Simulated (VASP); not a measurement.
Here is a VASP 6.6.1 calculation.

File INCAR:

```
SYSTEM = AlNi
PREC = Accurate
ENCUT = 520
EDIFF = 1E-6
ISMEAR = 0
SIGMA = 0.15
LREAL = .False.
LASPH = .True.
NELM = 80
ALGO = Fast
ISIF = 2
LWAVE = .False.
LCHARG = .False.
GGA = PS
NBANDS = 28
```

The input KPOINTS:

```
regular mesh
0
Gamma
  15 15 5
  0 0 0
```

File POSCAR:

```
AlNi
1.0
    0.0000000000     -2.8618233747      0.0000000000
    0.0000000000      0.0000000000     -2.8618233747
    9.2854701242     -0.7154558437     -0.7154558437
Al Ni
3 3
Direct
    0.9807372208     -0.0192627792      0.0770511169
    0.9036861039     -0.0963138961      0.3852555843
    0.8266349871     -0.1733650129      0.6934600518
    0.2881094286      0.2881094286      0.8475622855
    0.4422116624      0.4422116624      0.2311533506
    0.3651605455      0.3651605455      0.5393578181
```

Potentials or basis: VASP PAW PBE potentials, release 64 (Al, Ni).

Command:

```bash
$ cat potpaw_PBE.64/Al/POTCAR potpaw_PBE.64/Ni/POTCAR > POTCAR
$ mpirun -np 1 vasp_std > vasp.out
```

(1) Predict the pressure.

(2) Predict the largest force.

(3) What does it give for the band gap on the k mesh?

Answers

(1) -4.0 GPa.

(2) 0.747 eV/Å.

(3) zero (an odd number of electrons rules out a gap without spin polarisation).

Caveat: the cell differs from its parent crystal (the part above a cut slid along it); the cell stands under tension; the PAW data sets were made with another functional, which shifts forces and pressure a little.

Time and hardware: the PBEsol single point behind this (6 atoms in its input) took 6 min of wall time on one MPI rank of Intel Xeon 6975P-C (Granite Rapids). The host was shared, so the time is rough.
